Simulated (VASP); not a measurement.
# YHf2Ge3 (P6/mmm) in VASP: notebook

The runs below take YHf2Ge3 through single point, relaxation of cell and atoms, with PBE.

Everything below comes from runs of VASP 6.6.1. Logs are shortened: lines on timing, memory, paths and dates and some standing lists are left out, and cuts for length are marked.

## Step 1: The cell of the first run

The structure is hexagonal, space group P6/mmm (No. 191). Conventional cell: a = 6.262 Å, b = 6.262 Å, c = 3.430 Å, α = 90.00°, β = 90.00°, γ = 120.00°. Y (site symmetry 6/mmm) has 2 Y at 3.43 Å and 12 Ge at 3.57 Å and 6 Hf at 3.62 Å within 4.5 Å. Within 3.7 Å of Hf (site symmetry -6m2) lie 6 Ge at 2.49 Å and 5 Hf at 3.43 to 3.62 Å and 3 Y at 3.62 Å. Ge (site symmetry mmm) has 4 Hf at 2.49 Å and 6 Ge at 3.13 to 3.43 Å and 4 Y at 3.57 Å within 3.6 Å.

The cell was generated, and may not be a known phase.

## Step 2: Single point, PBE

Input file INCAR:

```
SYSTEM = YHf2Ge3
  PREC = Accurate
  ENCUT = 520
  EDIFF = 1E-7
  ISMEAR = 0
  SIGMA = 0.1
  LREAL = .False.
  LASPH = .True.
  NELM = 100
  ALGO = Normal
  ISIF = 2
  LWAVE = .False.
  LCHARG = .False.
  GGA = PE
  NBANDS = 46
```

Input file KPOINTS:

```
Automatic mesh
0
Gamma
  3 3 6
  0 0 0
```

Input file POSCAR:

```
YHf2Ge3
1.0
    6.2624405900      0.0000000000      0.0000000000
   -3.1312202900      5.4234326400      0.0000000000
    0.0000000000      0.0000000000      3.4303815100
Y Hf Ge
1 2 3
Direct
    0.0000000000      0.0000000000      0.0000000000
    0.3333333300      0.6666666700      0.0000000000
    0.6666666700      0.3333333300      0.0000000000
    0.5000000000      0.0000000000      0.5000000000
    0.5000000000      0.5000000000      0.5000000000
    0.0000000000      0.5000000000      0.5000000000
```

Potentials or basis: VASP PAW PBE potentials, release 64 (Y_sv, Hf_pv, Ge_d).

The run is started by

```
> cat potpaw_PBE.64/Y_sv/POTCAR potpaw_PBE.64/Hf_pv/POTCAR potpaw_PBE.64/Ge_d/POTCAR > POTCAR
> mpirun -np 1 vasp_std > vasp.out
```

OUTCAR:

```text
SYSTEM = YHf2Ge3
   PREC = Accurate
   ENCUT = 520
   EDIFF = 1E-7
   ISMEAR = 0
   LREAL = .False.
   LASPH = .True.
   NELM = 100
   ISIF = 2
   GGA = PE

 ion  position               nearest neighbor table
   1  0.000  0.000  0.000-   6 3.57   6 3.57   6 3.57   6 3.57   4 3.57   4 3.57   4 3.57   4 3.57
                             5 3.57   5 3.57   5 3.57   5 3.57   2 3.62   3 3.62   2 3.62   3 3.62
   2  0.333  0.667  0.000-   4 2.49   4 2.49   6 2.49   6 2.49   5 2.49   5 2.49   1 3.62   3 3.62
                             3 3.62   1 3.62   1 3.62   3 3.62
   3  0.667  0.333  0.000-   4 2.49   4 2.49   6 2.49   6 2.49   5 2.49   5 2.49   1 3.62   2 3.62
                             2 3.62   1 3.62   1 3.62   2 3.62
   4  0.500  0.000  0.500-   2 2.49   3 2.49   2 2.49   3 2.49   1 3.57   1 3.57   1 3.57   1 3.57

   5  0.500  0.500  0.500-   2 2.49   3 2.49   2 2.49   3 2.49   1 3.57   1 3.57   1 3.57   1 3.57

   6  0.000  0.500  0.500-   2 2.49   3 2.49   2 2.49   3 2.49   1 3.57   1 3.57   1 3.57   1 3.57

  LATTYP: Found a hexagonal cell.
 ALAT       =     6.2624405900
 C/A-ratio  =     0.5477707071

  Lattice vectors:

 A1 = (   6.2624405900,   0.0000000000,   0.0000000000)
 A2 = (  -3.1312202900,   5.4234326400,   0.0000000000)
 A3 = (   0.0000000000,   0.0000000000,   3.4303815100)

Analysis of symmetry for initial positions (statically):
=====================================================================
 Subroutine PRICEL returns:
 Original cell was already a primitive cell.

 Routine SETGRP: Setting up the symmetry group for a
 hexagonal supercell.

 Subroutine GETGRP returns: Found 24 space group operations
 (whereof 24 operations were pure point group operations)
 out of a pool of 24 trial point group operations.

The static configuration has the point symmetry D_6h.

Analysis of symmetry for dynamics (positions and initial velocities):
=====================================================================
 Subroutine PRICEL returns:
 Original cell was already a primitive cell.

 Routine SETGRP: Setting up the symmetry group for a
 hexagonal supercell.

 Subroutine GETGRP returns: Found 24 space group operations
 (whereof 24 operations were pure point group operations)
 out of a pool of 24 trial point group operations.

The dynamic configuration has the point symmetry D_6h.

 Subroutine INISYM returns: Found 24 space group operations
 (whereof 24 operations are pure point group operations),
 and found     1 'primitive' translations

----------------------------------------------------------------------------------------

                                     Primitive cell

  volume of cell :     116.5092

  direct lattice vectors                    reciprocal lattice vectors
     6.262440590  0.000000000  0.000000000     0.159682154  0.092192534  0.000000000
    -3.131220290  5.423432640  0.000000000     0.000000000  0.184385069  0.000000000
     0.000000000  0.000000000  3.430381510     0.000000000  0.000000000  0.291512765

  length of vectors
     6.262440590  6.262440587  3.430381510     0.184385069  0.184385069  0.291512765

  position of ions in fractional coordinates (direct lattice)
     0.000000000  0.000000000  0.000000000
     0.333333330  0.666666670  0.000000000
     0.666666670  0.333333330  0.000000000
     0.500000000  0.000000000  0.500000000
     0.500000000  0.500000000  0.500000000
     0.000000000  0.500000000  0.500000000

  ion indices of the primitive-cell ions
   primitive index   ion index
                 1           1
                 2           2
                 3           3
                 4           4
                 5           5
                 6           6

----------------------------------------------------------------------------------------

 KPOINTS: Automatic mesh

Automatic generation of k-mesh.
 Grid dimensions read from file:
 generate k-points for:    3    3    6

 Generating k-lattice:

  Cartesian coordinates                     Fractional coordinates (reciprocal lattice)
     0.053227385  0.030730845  0.000000000     0.333333333  0.000000000  0.000000000
     0.000000000  0.061461690  0.000000000     0.000000000  0.333333333  0.000000000
     0.000000000  0.000000000  0.048585461     0.000000000  0.000000000  0.166666667

  Length of vectors
     0.061461690  0.061461690  0.048585461

  Shift w.r.t. Gamma in fractional coordinates (k-lattice)
     0.000000000  0.000000000  0.000000000

 Subroutine IBZKPT returns following result:
 ===========================================

 Found     12 irreducible k-points:

 Following reciprocal coordinates:
            Coordinates               Weight
  0.000000  0.000000  0.000000      1.000000
  0.333333  0.000000  0.000000      6.000000
  0.333333  0.333333  0.000000      2.000000
  0.000000  0.000000  0.166667      2.000000
  0.333333  0.000000  0.166667     12.000000
  0.333333  0.333333  0.166667      4.000000
  0.000000  0.000000  0.333333      2.000000
  0.333333  0.000000  0.333333     12.000000
  0.333333  0.333333  0.333333      4.000000
  0.000000  0.000000  0.500000      1.000000
  0.333333  0.000000  0.500000      6.000000
  0.333333  0.333333  0.500000      2.000000
   k-points           NKPTS =     12   k-points in BZ     NKDIM =     12   number of bands    NBANDS=     46
   number of dos      NEDOS =    301   number of ions     NIONS =      6
   total plane-waves  NPLWV =  64512
   dimension x,y,z NGX =    48 NGY =   48 NGZ =   28
   dimension x,y,z NGXF=    96 NGYF=   96 NGZF=   56
   ions per type =               1   2   3
   NGX,Y,Z   is equivalent  to a cutoff of  12.74, 12.74, 13.57 a.u.
   NGXF,Y,Z  is equivalent  to a cutoff of  25.48, 25.48, 27.14 a.u.
 SYSTEM =  YHf2Ge3
   PREC   = accura    normal or accurate (medium, high low for compatibility)
   ISTART =      0    job   : 0-new  1-cont  2-samecut
   ICHARG =      2    charge: 1-file 2-atom 10-const
   ISPIN  =      1    spin polarized calculation?
   LNONCOLLINEAR =      F non collinear calculations
   LSORBIT =      F    spin-orbit coupling
   LASPH  =      T    aspherical Exc in radial PAW
   ENCUT  =  520.0 eV  38.22 Ry    6.18 a.u.  11.64 11.64  6.38*2*pi/ulx,y,z
   NELM   =    100;   NELMIN=  2; NELMDL= -5     # of ELM steps
   EDIFF  = 0.1E-06   stopping-criterion for ELM
   LREAL  =      F    real-space projection
   EDIFFG = 0.1E-05   stopping-criterion for IOM
   NSW    =      0    number of steps for IOM
   IBRION =     -1    ionic relax: 0-MD 1-quasi-New 2-CG
   NFREE  =      0    steps in history (QN), initial steepest desc. (CG)
   ISIF   =      2    stress and relaxation
   ISYM   =      2    0-nonsym 1-usesym 2-fastsym
   POTIM  = 0.5000    time-step for ionic-motion
   TEBEG  =    0.0;   TEEND  =   0.0 temperature during run
   PSTRESS=    0.0 pullay stress
   NELECT =      73.0000    total number of electrons
   NUPDOWN=      -1.0000    fix difference up-down
   EMIN   =  10.00;   EMAX   =-10.00  energy-range for DOS
   EFERMI =   0.00;   METHOD = LEGACY
   ISMEAR =     0;   SIGMA  =   0.10  broadening in eV -4-tet -1-fermi 0-gaus
   EFERMI_NEDOS =   21; number of points for ismear=-14 and -15
   IALGO  =     38    algorithm
   IMIX   =      4    mixing-type and parameters
     AMIX     =   0.40;   BMIX     =  1.00
     AMIX_MAG =   1.60;   BMIX_MAG =  1.00
  volume/ion in A,a.u.               =      19.42       131.04
  Fermi-wavevector in a.u.,A,eV,Ry     =   1.400863  2.647247 26.700309  1.962417
  Thomas-Fermi vector in A             =   2.523781
   LORBIT       =      0    0 simple, 1 ext, 2 COOP (PROOUT), +10 PAW based schemes
   GGA     = PE    functional components
   LHFCALC =     F    Hartree Fock is set to
   AEXX    =    0.0000 exact exchange contribution
   IVDW    =     0    specifies the selected vdW correction
   LEPSILON=     F    determine dielectric tensor
   LRPA    =     F    only Hartree local field effects (RPA)
 non-spin polarized calculation
 Gauss-broadening in eV      SIGMA  =   0.10
  energy-cutoff  :      520.00
  volume of cell :      116.51
 maximum number of plane-waves:      3175
 NGX is ok and might be reduce to    48

 number of electron      72.9999996 magnetization

 Free energy of the ion-electron system (eV)
  ---------------------------------------------------
  ext. energy  EPLUGINS =         0.00000000
  ---------------------------------------------------
  free energy    TOTEN  =       -39.54974573 eV

  energy without entropy =      -39.51872176  energy(sigma->0) =      -39.53423375

 E-fermi :   6.2964     XC(G=0): -11.3350

 val. band max:        6.2938129528   @ k =   0.3333   0.0000   0.1667
 cond. band min:       6.3513800045   @ k =   0.0000   0.0000   0.5000
 fundamental gap:      0.0575670517
 Fermi energy:         6.2964210892

 k-point     1 :       0.0000    0.0000    0.0000
  band No.  band energies     occupation
      1     -37.0413      2.00000
      2     -24.0067      2.00000
      3     -24.0067      2.00000
      4     -23.8650      2.00000
      5     -23.8650      2.00000
      6     -23.8158      2.00000
[... 38 lines left out ...]
     45       9.3472      0.00000
     46       9.5536      0.00000

 k-point     2 :       0.3333    0.0000    0.0000
  band No.  band energies     occupation
      1     -37.0413      2.00000
      2     -24.0111      2.00000
      3     -23.9797      2.00000
      4     -23.8925      2.00000
      5     -23.8606      2.00000
      6     -23.8057      2.00000
[... 38 lines left out ...]
     45      10.1373      0.00000
     46      10.3748      0.00000

 k-point     3 :       0.3333    0.3333    0.0000
  band No.  band energies     occupation
      1     -37.0413      2.00000
      2     -24.0141      2.00000
      3     -23.9368      2.00000
      4     -23.9368      2.00000
      5     -23.8566      2.00000
      6     -23.7918      2.00000
[... 430 lines left out ...]
     45      10.4717      0.00000
     46      10.9450      0.00000

 k-point    12 :       0.3333    0.3333    0.5000
  band No.  band energies     occupation
      1     -37.0051      2.00000
      2     -24.0644      2.00000
      3     -24.0644      2.00000
      4     -23.9521      2.00000
      5     -23.9097      2.00000
      6     -23.9097      2.00000
[... 38 lines left out ...]
     45       9.3799      0.00000
     46      10.8489      0.00000

------------------------ aborting loop because EDIFF is reached ----------------------------------------

  FORCE on cell =-STRESS in cart. coord.  units (eV):
  Direction    XX          YY          ZZ          XY          YZ          ZX
  --------------------------------------------------------------------------------------
  -------------------------------------------------------------------------------------
  Total       11.8326257     11.8326257     29.7155574      0.0000000      0.0000000      0.0000000
  in kB      162.7164336    162.7164336    408.6336913      0.0000002      0.0000000      0.0000000
  external PRESSURE =     244.6888528 kB  Pullay stress =       0.0000000 kB

 VOLUME and BASIS-vectors are now :
 -----------------------------------------------------------------------------
  energy-cutoff  :      520.00
  volume of cell :      116.51
      direct lattice vectors                 reciprocal lattice vectors
     6.262440590  0.000000000  0.000000000     0.159682154  0.092192534  0.000000000
    -3.131220290  5.423432640  0.000000000     0.000000000  0.184385069  0.000000000
     0.000000000  0.000000000  3.430381510     0.000000000  0.000000000  0.291512765

 POSITION                                       TOTAL-FORCE (eV/Angst)
 -----------------------------------------------------------------------------------
      0.00000      0.00000      0.00000         0.000000      0.000000      0.000000
     -0.00000      3.61562      0.00000        -0.000000     -0.000000      0.000000
      3.13122      1.80781      0.00000         0.000000      0.000000      0.000000
      3.13122      0.00000      1.71519         0.000000      0.000000      0.000000
      1.56561      2.71172      1.71519         0.000000      0.000000      0.000000
     -1.56561      2.71172      1.71519         0.000000      0.000000      0.000000
 -----------------------------------------------------------------------------------
    total drift:                                0.000000      0.000000     -0.000000

  FREE ENERGIE OF THE ION-ELECTRON SYSTEM (eV)
  ---------------------------------------------------
  free  energy   TOTEN  =       -39.5497457321 eV

  energy  without entropy=      -39.5187217626  energy(sigma->0) =      -39.53423375
```

Wall time 2.8 min (1 thread of Intel Xeon 8259CL, shared host); peak memory 0.28 GiB.

What came out:

```yaml
Free_energy: -39.5497 eV
Pressure: 24.5 GPa
Band_gap_on_the_k_mesh: zero (an odd number of electrons rules out a gap without spin polarisation)
```

Stress tensor (GPa, compression positive):
```
16.27  0.00  0.00
 0.00 16.27  0.00
 0.00  0.00 40.86
```

Caveat: the k points lie up to 0.39 Å⁻¹ apart, too coarse for converged energies and pressures of a metal; spin-orbit coupling is left out, which moves the levels of the heavy elements; an odd number of electrons without spin polarisation forces a metal; a magnetic or distorted state may lie lower.

(Part 1 of 3 ends here.)

The gap in the log of VASP goes by the Fermi energy; the results here count the filled bands.